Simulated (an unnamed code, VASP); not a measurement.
**Two plane-wave programs on Si**

```
Si
1.0
     0.00000    3.08505    4.57599
     3.06360    0.00000    4.57599
     3.06360    3.08505    0.00000
Si
4
Direct
  0.75000 0.75000 0.75000
  0.25000 0.25000 0.25000
  0.62828 0.62828 0.37172
  0.37172 0.37172 0.62828
```

Alike in both runs: task relaxation of cell and atoms; functional PBE; k mesh 12 × 12 × 12; occupations gaussian, width 0.1 eV; no spin polarisation.

|  | VASP | unnamed code |
| --- | --- | --- |
| version | VASP 6.6.1 | unnamed code |
| potentials or method | VASP PAW PBE potentials, release 64 (Si) | scalar-relativistic, plane waves, PAW |
| plane-wave cutoff (eV) | 600 | 420 |
| valence electrons in the cell | 16 | 16 |

VASP gave:

* gap on the k mesh at the Fermi level, each at its own relaxed structure (eV): none
* relaxed volume (Å³/atom): 21.62
* relaxed length of the cell vector where the two differ most in proportion (Å): 5.496

Q: Which values does the unnamed code return?

A: gap on the k mesh at the Fermi level, each at its own relaxed structure (eV): none; relaxed volume (Å³/atom): 21.63; relaxed length of the cell vector where the two differ most in proportion (Å): 5.498.

A gap of «none» marks a metal or a gap that the smearing closes.

Time and hardware:

- unnamed code: 100 s of wall time on 1 thread of an Arm Neoverse V2, started by `dft run input.yaml --threads 1 --pin off --max-ram 2560MiB --backend cpu --events-out ev --progress --plain --runs-dir out`.

Each time is that of a single run on a shared host, so it is rough. The unnamed code's time covers its whole relaxation, of 5 steps. The unnamed code was a development build.
